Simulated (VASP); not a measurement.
Write the native input for VASP 6.6.1 that does the following.

```yaml
Task: single point
Functional: PBEsol
Dispersion: D3(BJ)
Potentials_or_basis: VASP PAW PBE potentials, release 64 (S, Mo_sv, Se)
Cutoff: 400 eV
k_mesh: 12 × 12 × 1
Occupations: gaussian, width 0.04 eV
Spin: no spin polarisation
Dipole_correction: yes
Further_INCAR_settings: ALGO = Normal; EDIFF = 1e-06; NBANDS = 20; NELMDL = -8
```

The structure of MoSeS lies in POSCAR:

```
MoSeS
1.0
    3.1756121856      0.0000000000      0.0000000000
   -1.5878060928      2.7501608253      0.0000000000
    0.0000000000      0.0000000000     24.7600000000
S Mo Se
1 1 1
Direct
    0.0000000000      0.0000000000      0.5602152905
    0.3333333333      0.6666666667      0.6218267582
    0.0000000000      0.0000000000      0.6906577190
```

These files were run (other wordings do the same):

INCAR

```
PREC = Accurate
ENCUT = 400
EDIFF = 1E-6
ISMEAR = 0
SIGMA = 0.04
LREAL = False
LASPH = True
NELM = 120
ALGO = Normal
ISIF = 2
LWAVE = False
LCHARG = False
LDIPOL = True
IDIPOL = 3
DIPOL = 0.5 0.5 0.624
GGA = PS
IVDW = 12
NBANDS = 20
GGA_COMPAT = False
NELMDL = -8
```

KPOINTS

```
regular mesh
0
Gamma
  12 12 1
```

Potentials or basis: VASP PAW PBE potentials, release 64 (S, Mo_sv, Se).

The run is started by

```bash
$ cat potpaw_PBE.64/S/POTCAR potpaw_PBE.64/Mo_sv/POTCAR potpaw_PBE.64/Se/POTCAR > POTCAR
$ mpirun -np 1 vasp_std > vasp.out
```

It gave:

| Property | Result |
| --- | --- |
| Largest force | 0.104 eV/Å |
| Band gap on the k mesh | 1.73 eV (least direct gap 1.80 eV) |
| Dispersion energy per atom | -0.271 eV |

Caveat: the PAW data sets were made with another functional, which shifts forces and pressure a little.

It took 95 s on 1 thread of Intel Xeon 8481C, with other jobs on the host, peak memory 0.3 GiB.
